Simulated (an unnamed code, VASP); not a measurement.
# Two plane-wave programs on PtSe

The input POSCAR:

```
PtSe
1.0
    0.0000000000      2.7984111300      2.7984111300
    2.7984111300      0.0000000000      2.7984111300
    2.7984111300      2.7984111300      0.0000000000
Pt Se
1 1
Direct
    0.5000000000      0.5000000000      0.5000000000
    0.0000000000      0.0000000000      0.0000000000
```

INCAR.step1

```
PREC = Accurate ; ENCUT = 600
EDIFF = 1E-5 ; ISMEAR = -1
SIGMA = 0.05 ; LREAL = False
LASPH = True ; NELM = 80
ALGO = Normal ; LWAVE = True
LCHARG = False ; GGA = PE
NBANDS = 15
```

Contents of INCAR.step2:

```
PREC = Accurate ; ENCUT = 600
EDIFF = 1E-6 ; ISMEAR = -1
SIGMA = 0.05 ; LREAL = False
LASPH = True ; NELM = 80
ALGO = Normal ; ISIF = 3
LWAVE = False ; LCHARG = False
GGA = PE ; LHFCALC = True
AEXX = 0.25 ; PRECFOCK = Normal
IBRION = 2 ; NSW = 60
EDIFFG = -0.01 ; ISTART = 1
```

File KPOINTS:

```
regular mesh
0
Gamma
  4 4 4
```

Contents of input.yaml:

```yaml
crystal:
  lattice:
    - [0.0, 2.79841113, 2.79841113]
    - [2.79841113, 0.0, 2.79841113]
    - [2.79841113, 2.79841113, 0.0]
  atoms:
    - { symbol: Pt, position: [0.5, 0.5, 0.5] }
    - { symbol: Se, position: [0.0, 0.0, 0.0] }
hamiltonian:
  xc: pbe0
  pseudopotentials: { kind: paw }
kpoints:
  mp_grid: { grid: [4, 4, 4] }
scf:
  occupations: { method: fermi_dirac, width: 0.05 }
output:
  forces: true
  stress: true
  eigenvalues: true
relax:
  f_tol: 0.01
  max_steps: 40
  cell: { stress_tol: 0.05 }
```

Alike in both runs: task relaxation of cell and atoms; functional PBE0; k mesh 4 × 4 × 4; occupations fermi-dirac, width 0.05 eV; no spin polarisation.

```csv
,VASP,unnamed code
version,VASP 6.6.1,unnamed code
potentials or method,"VASP PAW PBE potentials, release 64 (Pt, Se)",unnamed-code PAW
plane-wave cutoff (eV),600,420
valence electrons in the cell,16,34
```

|  | VASP | unnamed code | unnamed code less VASP |
| --- | --- | --- | --- |
| gap on the k mesh at the Fermi level, each at its own relaxed structure (eV) | none | none | - |
| relaxed volume (Å³/atom) | 17.88 | 18.35 | +0.476 |
| relaxed length of the cell vector where the two differ most in proportion (Å) | 3.698 | 3.730 | +0.0325 |

A gap of «none» marks a metal or a gap that the smearing closes. VASP's potentials hold 16 valence electrons a cell and the unnamed code's 34, so a difference there can come from the potentials and not from the codes.

The k mesh is coarse, so the values compare programs but aren't converged. Neither program's run includes spin-orbit coupling. Noted on VASP's run: the volume moved by over 15 %. Noted on the unnamed code's run: the volume moved by over 15 %; the plane-wave basis is chosen anew once the cell has moved, so the energies of steps on either side of that aren't comparable.

Cost of the runs:

|  | VASP | unnamed code |
| --- | --- | --- |
| wall time | not given | 33 s |
| run on | 1 core | 2 threads |
| processor | Intel Xeon Platinum 8375C (Ice Lake) | Arm Neoverse V2 |
| launch command | `mpirun -np 1 vasp_std > vasp.out` | `dft run input.yaml --threads 2 --pin off --max-ram 5632MiB --backend cpu --events-out ev --progress --plain --runs-dir out` |

Each run was timed once on a host shared with other jobs, which can slow it. The unnamed code's time covers its whole relaxation, of 6 steps. The unnamed code was a development build.
